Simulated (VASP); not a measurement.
# CaSiSnH in VASP: single point with PBEsol

Aim: the single point of CaSiSnH with PBEsol.

Program: VASP 6.6.1. These are calculated values, not measurements. Logs are shortened: lines on timing, memory, paths and dates and some standing lists are left out, and cuts for length are marked.

**1. The cell of the first run**

The cell holds a disordered packing, 8 atoms: a = 5.603 Å, b = 5.362 Å, c = 5.747 Å, α = 89.44°, β = 96.73°, γ = 104.82°.

**2. Single point, PBEsol**

INCAR

```
  PREC = Accurate
  ENCUT = 400
  EDIFF = 1E-6
  ISMEAR = -1
  SIGMA = 0.05
  LREAL = False
  LASPH = True
  NELM = 120
  ALGO = Normal
  ISIF = 2
  LWAVE = False
  LCHARG = True
  GGA = PS
  LELF = True
  LVHAR = True
  NBANDS = 39
  GGA_COMPAT = False
```

KPOINTS

```
regular mesh
0
Gamma
  3 3 3
```

POSCAR

```
CaSiSnH
1.0
    5.4664450000     -0.6530990000     -1.0403910000
   -0.7605090000      5.3074930000      0.0574460000
    0.4067070000      0.0530250000      5.7319110000
H Si Sn Ca
2 2 2 2
Direct
    0.8789082060      0.7658642685      0.6902937517
    0.2492351609      0.0742497081      0.6354630540
    0.1114451758      0.0469666687      0.9435826046
    0.9214070807      0.0045810174      0.3257204225
    0.5408317791      0.9272160831      0.8792423086
    0.8245655682      0.5665835172      0.0366222782
    0.3363119671      0.7546797339      0.3510533593
    0.6889638798      0.3668687024      0.5177850250
```

Potentials or basis: VASP PAW PBE potentials, release 64 (H, Si, Sn_d, Ca_sv).

Run with:

```console
$ cat potpaw_PBE.64/H/POTCAR potpaw_PBE.64/Si/POTCAR potpaw_PBE.64/Sn_d/POTCAR potpaw_PBE.64/Ca_sv/POTCAR > POTCAR
$ mpirun -np 1 vasp_std > vasp.out
```

OUTCAR:

```text
PREC = Accurate
   ENCUT = 400
   EDIFF = 1E-6
   ISMEAR = -1
   LREAL = False
   LASPH = True
   NELM = 120
   ISIF = 2
   GGA = PS

 ion  position               nearest neighbor table
   1  0.879  0.766  0.690-   6 2.26
   2  0.249  0.074  0.635-   3 2.00   5 2.31
   3  0.111  0.047  0.944-   2 2.00   4 2.53   5 2.71   6 2.75   5 3.07   7 3.13
   4  0.921  0.005  0.326-   3 2.53   6 2.79   8 2.89   7 2.95   5 3.10
   5  0.541  0.927  0.879-   2 2.31   3 2.71   6 2.88   3 3.07   4 3.10   7 3.11   8 3.14   7 3.17
                             6 3.47
   6  0.825  0.567  0.037-   1 2.26   3 2.75   4 2.79   5 2.88   8 3.06   8 3.12   7 3.14   5 3.47

   7  0.336  0.755  0.351-   4 2.95   5 3.11   3 3.13   6 3.14   5 3.17
   8  0.689  0.367  0.518-   4 2.89   6 3.06   6 3.12   5 3.14

  LATTYP: Found a triclinic cell.
 ALAT       =     8.6895833725
 B/A-ratio  =     0.6170618552
 C/A-ratio  =     0.6613166825
 COS(alpha) =     0.0097815656
 COS(beta)  =     0.0816300528
 COS(gamma) =     0.7819634562

  Lattice vectors:

 A1 = (   6.2269540000,  -5.9605920000,  -1.0978370000)
 A2 = (   0.7605090000,  -5.3074930000,  -0.0574460000)
 A3 = (  -0.4067070000,  -0.0530250000,  -5.7319110000)

Analysis of symmetry for initial positions (statically):
=====================================================================
 Subroutine PRICEL returns:
 Original cell was already a primitive cell.

 Routine SETGRP: Setting up the symmetry group for a
 triclinic supercell.

 Subroutine GETGRP returns: Found  1 space group operations
 (whereof  1 operations were pure point group operations)
 out of a pool of  2 trial point group operations.

The static configuration has the point symmetry C_1 .

Analysis of symmetry for dynamics (positions and initial velocities):
=====================================================================
 Subroutine PRICEL returns:
 Original cell was already a primitive cell.

 Routine SETGRP: Setting up the symmetry group for a
 triclinic supercell.

 Subroutine GETGRP returns: Found  1 space group operations
 (whereof  1 operations were pure point group operations)
 out of a pool of  2 trial point group operations.

The dynamic configuration has the point symmetry C_1 .

 Subroutine INISYM returns: Found  1 space group operations
 (whereof  1 operations are pure point group operations),
 and found     1 'primitive' translations

[... 98 lines left out ...]
   NSW    =      0    number of steps for IOM
   IBRION =     -1    ionic relax: 0-MD 1-quasi-New 2-CG
   NFREE  =      0    steps in history (QN), initial steepest desc. (CG)
   ISIF   =      2    stress and relaxation
   ISYM   =      2    0-nonsym 1-usesym 2-fastsym
   POTIM  = 0.5000    time-step for ionic-motion
   TEBEG  =    0.0;   TEEND  =   0.0 temperature during run
   PSTRESS=    0.0 pullay stress
   NELECT =      58.0000    total number of electrons
   NUPDOWN=      -1.0000    fix difference up-down
   EMIN   =  10.00;   EMAX   =-10.00  energy-range for DOS
   EFERMI =   0.00;   METHOD = LEGACY
   ISMEAR =    -1;   SIGMA  =   0.05  broadening in eV -4-tet -1-fermi 0-gaus
   EFERMI_NEDOS =   21; number of points for ismear=-14 and -15
   IALGO  =     38    algorithm
   IMIX   =      4    mixing-type and parameters
     AMIX     =   0.40;   BMIX     =  1.00
     AMIX_MAG =   1.60;   BMIX_MAG =  1.00
  volume/ion in A,a.u.               =      20.71       139.78
  Fermi-wavevector in a.u.,A,eV,Ry     =   1.153723  2.180221 18.110413  1.331078
  Thomas-Fermi vector in A             =   2.290365
   LORBIT       =      0    0 simple, 1 ext, 2 COOP (PROOUT), +10 PAW based schemes
   GGA     = PS    functional components
   LHFCALC =     F    Hartree Fock is set to
   AEXX    =    0.0000 exact exchange contribution
   IVDW    =     0    specifies the selected vdW correction
   LEPSILON=     F    determine dielectric tensor
   LRPA    =     F    only Hartree local field effects (RPA)
 non-spin polarized calculation
  energy-cutoff  :      400.00
  volume of cell :      165.71
 maximum number of plane-waves:      3027
 NGX is ok and might be reduce to    40

 number of electron      58.0000003 magnetization

 Free energy of the ion-electron system (eV)
  ---------------------------------------------------
  ext. energy  EPLUGINS =         0.00000000
  ---------------------------------------------------
  free energy    TOTEN  =       -29.12121398 eV

  energy without entropy =      -29.09555433  energy(sigma->0) =      -29.10838415

 E-fermi :   5.1755     XC(G=0):  -9.5017

 val. band max:        5.1371618279   @ k =  -0.3333  -0.0000   0.3333
 cond. band min:       5.1902933413   @ k =  -0.3333  -0.3333   0.3333
 fundamental gap:      0.0531315134
 Fermi energy:         5.1755168647

 k-point     1 :       0.0000    0.0000    0.0000
  band No.  band energies     occupation
      1     -35.9957      2.00000
      2     -35.9200      2.00000
      3     -17.2556      2.00000
      4     -17.1903      2.00000
      5     -17.1191      2.00000
      6     -17.0671      2.00000
[... 577 lines left out ...]
     38       8.4689      0.00000
     39       8.6682      0.00000

------------------------ aborting loop because EDIFF is reached ----------------------------------------

  FORCE on cell =-STRESS in cart. coord.  units (eV):
  Direction    XX          YY          ZZ          XY          YZ          ZX
  --------------------------------------------------------------------------------------
  -------------------------------------------------------------------------------------
  Total        1.5736381      3.1599786     -1.4798614     -4.0749000     -1.1413438     -0.7763755
  in kB       15.2148652     30.5525453    -14.3081771    -39.3985466    -11.0351876     -7.5064581
  external PRESSURE =      10.4864111 kB  Pullay stress =       0.0000000 kB

 VOLUME and BASIS-vectors are now :
 -----------------------------------------------------------------------------
  energy-cutoff  :      400.00
  volume of cell :      165.71
      direct lattice vectors                 reciprocal lattice vectors
     5.466445000 -0.653099000 -1.040391000     0.183568454  0.026447092 -0.013269734
    -0.760509000  5.307493000  0.057446000     0.022257862  0.191638476 -0.003352121
     0.406707000  0.053025000  5.731911000     0.033096177  0.002879747  0.172086910

 POSITION                                       TOTAL-FORCE (eV/Angst)
 -----------------------------------------------------------------------------------
      4.50280      3.52741      3.08629         0.297801      0.382662      0.032668
      1.56441      0.26500      3.38738        -0.241199      0.004854     -0.288561
      0.95725      0.22652      5.29528        -0.349155      0.409754     -0.227466
      5.16581     -0.56018      0.90864         0.088205     -0.356395      0.112950
      2.60887      4.61460      4.53033         0.131951      0.503996     -0.051999
      4.09145      2.47056     -0.61541         0.145264     -0.978511      0.142778
      1.40727      3.80443      1.70566        -0.318483      0.073411     -0.116625
      3.69776      1.52465      2.27218         0.245616     -0.039772      0.396254
 -----------------------------------------------------------------------------------
    total drift:                               -0.000591      0.000803     -0.000232

  FREE ENERGIE OF THE ION-ELECTRON SYSTEM (eV)
  ---------------------------------------------------
  free  energy   TOTEN  =       -29.1212139755 eV

  energy  without entropy=      -29.0955543297  energy(sigma->0) =      -29.10838415
```

OSZICAR:

```text
N       E                     dE             d eps       ncg     rms          rms(c)
DAV:   1     0.523659439590E+03    0.52366E+03   -0.23932E+04  1114   0.146E+03
DAV:   2     0.338723637270E+02   -0.48979E+03   -0.47759E+03  1092   0.449E+02
DAV:   3    -0.259738123633E+02   -0.59846E+02   -0.58556E+02  1574   0.146E+02
DAV:   4    -0.296882762435E+02   -0.37145E+01   -0.36819E+01  1712   0.328E+01
DAV:   5    -0.299228489154E+02   -0.23457E+00   -0.23435E+00  1824   0.637E+00    0.684E+00
DAV:   6    -0.292727759986E+02    0.65007E+00   -0.91835E-01  1464   0.546E+00    0.381E+00
DAV:   7    -0.291210684795E+02    0.15171E+00   -0.68423E-01  1408   0.439E+00    0.847E-01
DAV:   8    -0.291203515603E+02    0.71692E-03   -0.95859E-02  1553   0.196E+00    0.308E-01
DAV:   9    -0.291209491716E+02   -0.59761E-03   -0.98917E-03  1656   0.517E-01    0.147E-01
DAV:  10    -0.291211504774E+02   -0.20131E-03   -0.94730E-04  1633   0.146E-01    0.621E-02
DAV:  11    -0.291212100432E+02   -0.59566E-04   -0.97391E-05  1408   0.517E-02    0.142E-02
DAV:  12    -0.291212127263E+02   -0.26831E-05   -0.15600E-05  1520   0.215E-02    0.742E-03
DAV:  13    -0.291212140005E+02   -0.12742E-05   -0.24988E-06  1064   0.813E-03    0.191E-03
DAV:  14    -0.291212139755E+02    0.25017E-07   -0.32063E-07   840   0.458E-03
   1 F= -.29121214E+02 E0= -.29108384E+02  d E =-.256596E-01
```

Wall time 82 s (1 thread of Intel Xeon 8481C, shared host); peak memory 0.25 GiB.

Results:

| Property | Result |
| --- | --- |
| Free energy | -29.1212 eV |
| Pressure | 1.0 GPa |
| Largest force | 0.999 eV/Å |
| Band gap on the k mesh | zero (bands 29 and 30 overlap by 0.19 eV) |

Forces in eV/Å, atoms in the order of the input:
```
H    0.298  0.383  0.033
H   -0.241  0.005 -0.289
Si  -0.349  0.410 -0.227
Si   0.088 -0.356  0.113
Sn   0.132  0.504 -0.052
Sn   0.145 -0.979  0.143
Ca  -0.318  0.073 -0.117
Ca   0.246 -0.040  0.396
```

Caveat: the k points lie up to 0.40 Å⁻¹ apart; the PAW data sets were made with another functional, which shifts forces and pressure a little; spin-orbit coupling is left out, which moves the levels of the heavy elements.

The gap in the log of VASP goes by the Fermi energy; the results here count the filled bands.